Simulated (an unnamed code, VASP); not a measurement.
# Two plane-wave programs on Rh

File INCAR:

```
SYSTEM = Rh
PREC = Accurate
ENCUT = 500
EDIFF = 1E-6
ISMEAR = 0
SIGMA = 0.15
LREAL = .False.
LASPH = .True.
NELM = 120
ALGO = Normal
ISIF = 2
LWAVE = .False.
LCHARG = .True.
GGA = PE
LELF = .True.
LVHAR = .True.
NBANDS = 22
GGA_COMPAT = .False.
```

Contents of KPOINTS:

```
regular mesh
0
Gamma
  30 30 16
  0 0 0
```

The input POSCAR:

```
Rh
1.0
    2.9351901052      0.0000000000      0.0000000000
   -1.4675950526      2.5419491961      0.0000000000
    0.0000000000      0.0000000000      3.7787428866
Rh
2
Direct
    0.6666666667      0.3333333333      0.7500000000
    0.3333333333      0.6666666667      0.2500000000
```

Input for the unnamed code:

```yaml
crystal:
  lattice:
    - [2.9351901052, 0.0, 0.0]
    - [-1.4675950526, 2.5419491961, 0.0]
    - [0.0, 0.0, 3.7787428866]
  atoms:
    - { symbol: Rh, position: [0.6666666667, 0.3333333333, 0.75] }
    - { symbol: Rh, position: [0.3333333333, 0.6666666667, 0.25] }
basis:
  ecutwfc: 420
kpoints:
  mp_grid: { grid: [30, 30, 16] }
hamiltonian:
  xc: pbe
scf:
  occupations: { method: gaussian, width: 0.15 }
output:
  forces: true
  stress: true
  eigenvalues: true
```

Alike in both runs: task single point; functional PBE; k mesh 30 × 30 × 16; occupations gaussian, width 0.15 eV; no spin polarisation.

|  | VASP | unnamed code |
| --- | --- | --- |
| version | VASP 6.6.1 | unnamed code |
| potentials or method | VASP PAW PBE potentials, release 64 (Rh_pv) | scalar-relativistic, plane waves, PAW |
| plane-wave cutoff (eV) | 500 | 420 |
| valence electrons in the cell | 30 | 34 |

|  | VASP | unnamed code | unnamed code less VASP |
| --- | --- | --- | --- |
| gap on the k mesh at the Fermi level (eV) | none | none | - |
| pressure (GPa) | 13.2 | 13.2 | -0.02 |
| traceless stress, the component that is largest in VASP (GPa) | 27.21 | 27.18 | -0.025 |

A gap of «none» marks a metal or a gap that the smearing closes. With one functional, cell and mesh, what is left measures potentials, basis and numerics. VASP's potentials hold 30 valence electrons a cell and the unnamed code's 34, so a difference there can come from the potentials and not from the codes.

Cost of the runs:

|  | unnamed code | VASP |
| --- | --- | --- |
| wall time | 10 s | not given |
| run on | 1 thread | 1 core |
| processor | Intel Xeon Gold 6455B (Sapphire Rapids) | virtual AMD Turin |
| launch command | `dft run input.yaml --threads 1 --pin off --max-ram 2560MiB --backend cpu --events-out ev --progress --plain --runs-dir out` | `mpirun -np 1 vasp_std > vasp.out` |

Each time is that of a single run on a shared host, so it is rough. A run may also have computed things that aren't shown. The unnamed code was a development build. These times show the scale of the cost.
